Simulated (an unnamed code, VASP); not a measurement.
**TePb in VASP and in the unnamed code**

```
Pb Te
1.0
     0.00000    3.30052    3.26388
     3.30052    0.00000    3.26388
     3.30052    3.30052    0.00000
Pb Te
1 1
Direct
  0.00000 0.00000 0.00000
  0.50000 0.50000 0.50000
```

Change from the starting cell: epitaxial_xy strain +1.0%.

Alike in both runs: task single point; functional r2SCAN; k mesh 8 × 8 × 8; no spin polarisation.

```csv
,VASP,unnamed code
version,VASP 6.6.1,unnamed code
potentials or method,"VASP PAW PBE potentials, release 64 (Pb_d, Te)","plane waves, PAW"
plane-wave cutoff (eV),550,500
occupations,"gaussian, width 0.01 eV",fixed
valence electrons in the cell,20,30
```

```csv
,VASP,unnamed code,unnamed code less VASP
gap on the k mesh at the Fermi level (eV),1.12,1.12,-0.003
pressure (GPa),-0.8,-0.8,+0.01
"traceless stress, the component that is largest in VASP (GPa)",0.75,0.75,-0.001
```

VASP's potentials were made for PBE, not for r2SCAN. VASP's potentials hold 20 valence electrons a cell and the unnamed code's 30, so a difference there can come from the potentials and not from the codes.

Neither program's run includes spin-orbit coupling.

Run times:

- unnamed code: 5.8 s of wall time on 2 threads of an AMD EPYC 7R13 (Zen 3), started by `dft run input.yaml --threads 2 --pin off --max-ram 29491MiB --backend cpu --events-out ev --progress --plain --runs-dir out`.

Each time is that of a single run on a shared host, so it is rough. A run may also have computed things that aren't shown. The unnamed code was a development build. These times show the scale of the cost.
